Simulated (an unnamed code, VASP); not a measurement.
# Ru: VASP beside the unnamed code

File INCAR:

```
SYSTEM = Ru
PREC = Accurate
ENCUT = 520
EDIFF = 1E-6
ISMEAR = 0
SIGMA = 0.15
LREAL = .FALSE.
LASPH = .TRUE.
NELM = 80
ALGO = Fast
ISIF = 2
LWAVE = .FALSE.
LCHARG = .FALSE.
GGA = PE
NBANDS = 21
```

Contents of KPOINTS:

```
Automatic mesh
0
G
  18 18 10
  0 0 0
```

Contents of POSCAR:

```
Ru
1.0
    2.8467000000      0.0000000000      0.0000000000
   -1.4233500000      2.4653145169      0.0000000000
    0.0000000000      0.0000000000      4.1248000000
Ru
2
Direct
    0.3333333333      0.6666666667      0.2500000000
    0.6666666667      0.3333333333      0.7500000000
```

Input for the unnamed code:

```yaml
crystal:
  lattice:
    - [2.8467, 0.0, 0.0]
    - [-1.42335, 2.4653145169, 0.0]
    - [0.0, 0.0, 4.1248]
  atoms:
    - { symbol: Ru, position: [0.3333333333, 0.6666666667, 0.25] }
    - { symbol: Ru, position: [0.6666666667, 0.3333333333, 0.75] }
basis:
  ecutwfc: 420
kpoints:
  mp_grid: { grid: [18, 18, 10] }
hamiltonian:
  xc: pbe
  pseudopotentials: { kind: paw, paw: { folder: soft_1 } }
scf:
  occupations: { method: gaussian, width: 0.15 }
output:
  forces: true
  stress: true
  eigenvalues: true
```

Alike in both runs: task single point; functional PBE; k mesh 18 × 18 × 10; occupations gaussian, width 0.15 eV; no spin polarisation.

```csv
,VASP,unnamed code
version,VASP 6.6.1,unnamed code
potentials or method,"VASP PAW PBE potentials, release 64 (Ru_pv)","scalar-relativistic, plane waves, PAW"
plane-wave cutoff (eV),520,420
valence electrons in the cell,28,32
```

|  | VASP | unnamed code | unnamed code less VASP |
| --- | --- | --- | --- |
| gap on the k mesh at the Fermi level (eV) | none | none | - |
| pressure (GPa) | -10.7 | -10.6 | +0.07 |
| traceless stress, the component that is largest in VASP (GPa) | 19.13 | 19.16 | +0.031 |

A gap of «none» marks a metal or a gap that the smearing closes. VASP's potentials hold 28 valence electrons a cell and the unnamed code's 32, so a difference there can come from the potentials and not from the codes.

Run times:

|  | VASP | unnamed code |
| --- | --- | --- |
| wall time | not given | 11 s |
| run on | 1 core | 1 thread |
| processor | Intel Xeon Platinum 8488C (Sapphire Rapids) | Arm Neoverse N1 |
| launch command | `mpirun -np 1 vasp_std > vasp.out` | `dft run input.yaml --threads 1 --pin off --max-ram 2048MiB --backend cpu --events-out ev --progress --plain --runs-dir out` |

Each time is that of a single run on a shared host, so it is rough. A time includes anything else that the run computed. The unnamed code was a development build.
